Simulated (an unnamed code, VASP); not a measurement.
KCdCO3F in VASP and in the unnamed code

Contents of INCAR:

```
SYSTEM = KCdCO3F
PREC     = Accurate       ! precision mode
ENCUT    = 600            ! plane-wave cutoff, eV
EDIFF    = 1E-6           ! SCF threshold, eV
ISMEAR   = 1              ! smearing method
SIGMA    = 0.01           ! smearing width, eV
LREAL    = .False.        ! projectors in reciprocal space
LASPH    = .True.         ! aspherical terms in the spheres
NELM     = 120            ! most SCF steps
ALGO     = Normal         ! electronic algorithm
ISIF     = 2              ! what is computed and relaxed
LWAVE    = .False.        ! write WAVECAR
LCHARG   = .False.        ! write CHGCAR
GGA      = PS             ! functional
NBANDS   = 34             ! bands
GGA_COMPAT= .False.
```

Contents of KPOINTS:

```
Automatic mesh
0
Gamma
  4 4 4
  0 0 0
```

POSCAR

```
KCdCO3F
1.0
    5.1324000000      0.0000000000      0.0000000000
   -2.5662000000      4.4447887800      0.0000000000
    0.0000000000      0.0000000000      4.4324000000
K Cd C O F
1 1 1 3 1
Direct
    0.0000000000      0.0000000000      0.0000000000
    0.6666666667      0.3333333333      0.5000000000
    0.3333333333      0.6666666667      0.5000000000
    0.1925000000      0.3849999999      0.5000000000
    0.1925000000      0.8075000000      0.5000000000
    0.6150000000      0.8075000000      0.5000000000
    0.6666666667      0.3333333333      0.0000000000
```

Input for the unnamed code:

```yaml
crystal:
  lattice:
    - [5.1324, 0.0, 0.0]
    - [-2.5662, 4.44478878, 0.0]
    - [0.0, 0.0, 4.4324]
  atoms:
    - { symbol: K, position: [0.0, 0.0, 0.0] }
    - { symbol: Cd, position: [0.6666666666666667, 0.33333333333333337, 0.5] }
    - { symbol: C, position: [0.33333333333333337, 0.6666666666666667, 0.5] }
    - { symbol: O, position: [0.1924999999662526, 0.3849999999325052, 0.5] }
    - { symbol: O, position: [0.19250000001687376, 0.8075000000337474, 0.5] }
    - { symbol: O, position: [0.6150000000168737, 0.8075000000337474, 0.5] }
    - { symbol: F, position: [0.6666666666666667, 0.33333333333333337, 0.0] }
basis:
  ecutwfc: 435.382179935808
  xc_grid: 1
kpoints:
  mp_grid:
    grid: [4, 4, 4]
hamiltonian:
  xc: pbesol
  pseudopotentials:
    kind: paw
scf:
  occupations:
    method: cold
    width: 0.01
output:
  eigenvalues: true
```

Alike in both runs: task single point; functional PBEsol; k mesh 4 × 4 × 4; no spin polarisation.

|  | VASP | unnamed code |
| --- | --- | --- |
| version | VASP 6.6.1 | unnamed code |
| potentials or method | VASP PAW PBE potentials, release 64 (K_sv, Cd, C, O, F), cutoff 600 eV | plane waves, PAW |
| occupations | methfessel-paxton of order 1, width 0.01 eV | cold, width 0.01 eV |
| valence electrons in the cell | 50 | 58 |

|  | VASP | unnamed code | unnamed code less VASP |
| --- | --- | --- | --- |
| gap on the k mesh at the Fermi level (eV) | 1.56 | 1.59 | +0.022 |

VASP's potentials were made for PBE, not for PBEsol. VASP's potentials hold 50 valence electrons a cell and the unnamed code's 58, so a difference there can come from the potentials and not from the codes.
